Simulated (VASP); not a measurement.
Input of a VASP 6.6.1 run:

File INCAR:

```
SYSTEM = NiO
  ALGO = Normal
  EDIFF = 1E-7
  ENCUT = 520
  GGA = PE
  ISIF = 2
  ISMEAR = -1
  LASPH = .True.
  LCHARG = .True.
  LELF = .True.
  LREAL = .False.
  LVHAR = .True.
  LWAVE = .False.
  NBANDS = 15
  NELM = 100
  PREC = Accurate
  SIGMA = 0.05
```

File KPOINTS:

```
k-points
0
Gamma
  11 11 11
  0 0 0
```

POSCAR

```
NiO
1.0
    0.0000000000      2.0859016414      2.0859016414
    2.0859016414      0.0000000000      2.0859016414
    2.0859016414      2.0859016414      0.0000000000
Ni O
1 1
Direct
    0.0000000000      0.0000000000      0.0000000000
    0.5000000000      0.5000000000      0.5000000000
```

Potentials or basis: VASP PAW PBE potentials, release 64 (Ni, O).

The run is started by

```console
$ cat potpaw_PBE.64/Ni/POTCAR potpaw_PBE.64/O/POTCAR > POTCAR
$ mpirun -np 1 vasp_std > vasp.out
```

Task: Estimate the pressure.

Result: -1.5 GPa.

Task: What does it give for the band gap on the k mesh?

Result: Zero (band 8 reaches 9.17 eV, above the bottom of band 9 at 6.38 eV).

Caveat: the run has no spin polarisation; semilocal functionals often make such compounds metallic where correlation or magnetic order opens a gap, which also shifts bond lengths. Spin polarisation is off, so any magnetic state and its effect on volume and gap are missing.

**What was measured.**

From “Local correlations, non-local screening, multiplets, and band formation in NiO”, 2012, arxiv:1210.6675, for a bulk crystal of NiO: band gap 4.3 eV.

Measured gap of NiO: 4.3 eV (quoted in “Local correlations, non-local screening, multiplets, and band formation in NiO”, 2012, arxiv:1210.6675). This calculation gives 0.00 eV (-4.30 eV). So large a miss can be the level of theory's own, or it may mean another phase, state or a wrong row. The value is that of PBE on a finite k mesh, which can miss the band edges, without temperature or zero-point motion. Semilocal functionals fall short of measured gaps as a rule.

The PBE single point behind this (2 atoms in its input) took 16 s on one MPI rank of AMD EPYC 7R13 (Zen 3). The host was shared, so the time is rough.
